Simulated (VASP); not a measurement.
Set up this calculation in VASP 6.6.1, as the native input.

| Property | Result |
| --- | --- |
| Task | single point |
| Functional | PBEsol |
| Potentials or basis | VASP PAW PBE potentials, release 64 (Cs_sv, Sn_d, I) |
| Cutoff | 520 eV |
| k mesh | 6 × 6 × 6 |
| Occupations | gaussian, width 0.01 eV |
| Spin | no spin polarisation |
| Dipole correction | no |
| Further INCAR settings | ALGO = Normal; EDIFF = 1e-07; NBANDS = 30 |

The structure of CsSnI3 lies in POSCAR:

```
CsSnI3
1.0
    6.5021156666      0.0000000000      0.0000000000
    0.0000000000      6.5021156666      0.0000000000
    0.0000000000      0.0000000000      5.9132448137
Cs Sn I
1 1 3
Direct
    0.0000000000      0.0000000000      0.0000000000
    0.5000000000      0.5000000000      0.5000000000
    0.0000000000      0.5000000000      0.5000000000
    0.5000000000      0.0000000000      0.5000000000
    0.5000000000      0.5000000000      0.0000000000
```

This cell differs from its parent crystal: biaxial strain in the a-b plane: +6.0 %.

The input as run:

INCAR

```
SYSTEM = CsSnI3
PREC = Accurate
ENCUT = 520
EDIFF = 1E-7
ISMEAR = 0
SIGMA = 0.01
LREAL = .False.
LASPH = .True.
NELM = 100
ALGO = Normal
ISIF = 2
LWAVE = .False.
LCHARG = .False.
GGA = PS
NBANDS = 30
```

KPOINTS

```
Automatic mesh
0
Gamma
  6 6 6
  0 0 0
```

Potentials or basis: VASP PAW PBE potentials, release 64 (Cs_sv, Sn_d, I).

Run with:

```bash
$ cat potpaw_PBE.64/Cs_sv/POTCAR potpaw_PBE.64/Sn_d/POTCAR potpaw_PBE.64/I/POTCAR > POTCAR
$ mpirun -np 1 vasp_std > vasp.out
```

Results of the run:

```
Pressure               : -0.9 GPa
Band gap on the k mesh : 0.12 eV
```

Caveat: the cell differs from its parent crystal (biaxial strain in the a-b plane: +6.0 %); semilocal functionals underestimate gaps, and a narrow one can read as zero; the PAW data sets were made with another functional, which shifts forces and pressure a little; spin-orbit coupling is left out, which moves the levels of the heavy elements.

Wall time 120 s on 1 thread of AMD EPYC 9R45 96-Core Processor (Zen 5), with other jobs on the host, peak memory 0.47 GiB.
